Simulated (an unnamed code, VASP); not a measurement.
## Y in VASP and in the unnamed code

Contents of INCAR:

```
SYSTEM = Y
PREC = Accurate
ENCUT = 600
EDIFF = 1E-6
ISMEAR = 0
SIGMA = 0.1
LREAL = .False.
LASPH = .True.
NELM = 80
ALGO = Fast
ISIF = 3
LWAVE = .False.
LCHARG = .False.
GGA = PS
IBRION = 2
NSW = 100
EDIFFG = -0.005
```

Contents of KPOINTS:

```
Automatic mesh
0
Gamma
  15 15 8
  0 0 0
```

File POSCAR:

```
Y
1.0
    3.6007600000      0.0000000000      0.0000000000
   -1.8003800000      3.1183500000      0.0000000000
    0.0000000000      0.0000000000      5.8800160000
Y
2
Direct
    0.0000000000      0.0000000000      0.0000000000
    0.3333333300      0.6666666700      0.5000000000
```

Input for the unnamed code:

```yaml
crystal:
  lattice:
    - [3.60076, 0.0, 0.0]
    - [-1.80038, 3.11835, 0.0]
    - [0.0, 0.0, 5.880016]
  atoms:
    - { symbol: "Y", position: [0.0, 0.0, 0.0] }
    - { symbol: "Y", position: [0.33333333, 0.66666667, 0.5] }
basis:
  ecutwfc: 420
kpoints:
  mp_grid: { grid: [15, 15, 8] }
hamiltonian:
  xc: pbesol
scf:
  occupations: { method: gaussian, width: 0.1 }
output:
  forces: true
  stress: true
  eigenvalues: true
  write_density: true
  write_potential: true
  elf: true
  volumetric_format: npy
relax:
  adjacent_minimum: "off"
  f_tol: 0.005
  max_steps: 80
  cell: { stress_tol: 0.05 }
```

Alike in both runs: task relaxation of cell and atoms; functional PBEsol; k mesh 15 × 15 × 8; occupations gaussian, width 0.1 eV; no spin polarisation.

```csv
,VASP,unnamed code
version,VASP 6.6.1,unnamed code
potentials or method,"VASP PAW PBE potentials, release 64 (Y_sv)","scalar-relativistic, plane waves, PAW"
plane-wave cutoff (eV),600,420
valence electrons in the cell,22,22
```

The unnamed code gave:

| Item | Value |
| --- | --- |
| gap on the k mesh at the Fermi level, each at its own relaxed structure (eV) | none |
| relaxed volume (Å³/atom) | 31.31 |
| relaxed length of the cell vector where the two differ most in proportion (Å) | 3.599 |

Problem. Which values does VASP return?

Solution. gap on the k mesh at the Fermi level, each at its own relaxed structure (eV): none; relaxed volume (Å³/atom): 31.24; relaxed length of the cell vector where the two differ most in proportion (Å): 3.596.

VASP's potentials were made for PBE, not for PBEsol. A gap of «none» marks a metal or a gap that the smearing closes.

Run times:

- unnamed code: 30 s of wall time on 1 thread of an Arm Neoverse V2, started by `dft run input.yaml --threads 1 --pin off --max-ram 2560MiB --backend cpu --events-out ev --progress --plain --runs-dir out`.

Each run was timed once on a host shared with other jobs, which can slow it. The unnamed code's time covers its whole relaxation, of 5 steps. The unnamed code was a development build. These times show the scale of the cost.
